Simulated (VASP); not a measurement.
Crystal: NiO.

```xyz
2
Lattice="0.0000 2.0913 2.0913 2.0913 0.0000 2.0913 2.0913 2.0913 0.0000" Properties=species:S:1:pos:R:3 pbc="T T T"
Ni    0.0000    0.0000    0.0000
O     2.0913    2.0913    2.0913
```

Base run:

```yaml
Program: VASP 6.6.1
Functional: LDA
Potentials_or_basis: VASP PAW LDA potentials, release 64 (Ni, O)
Cutoff: 600 eV
k_mesh: 8 × 8 × 8
Occupations: gaussian, width 0.05 eV
Spin: collinear spin, ferromagnetic start
Starting_moments: "[2.0, 0.0] μB"
Hubbard_terms: Ni d U = 1.0 eV
```

Its results: pressure -19.1 GPa; net moment 1.30 μB per cell; site moments Ni +1.10; O +0.17 μB.

Problem. The run is repeated on the same cell with these changes: moments at the start from [2.0, 0.0] to [1.59, 0.35]. What comes out?

Solution. Pressure -14.7 GPa; net moment 1.78 μB per cell; site moments Ni +1.44; O +0.28 μB.

Caveats: the cell stands under tension; a cell with one magnetic atom can't hold antiferromagnetic order, which such compounds often take.

Of two timed runs behind this (LDA+U single point; inputs of 2 atoms), the shorter needed 20 s of wall time and the longer 22 s, on one MPI rank of Intel Xeon (Emerald Rapids). Launch command: `mpirun -np 1 vasp_std > vasp.out`. The hosts were shared, so the times are rough.
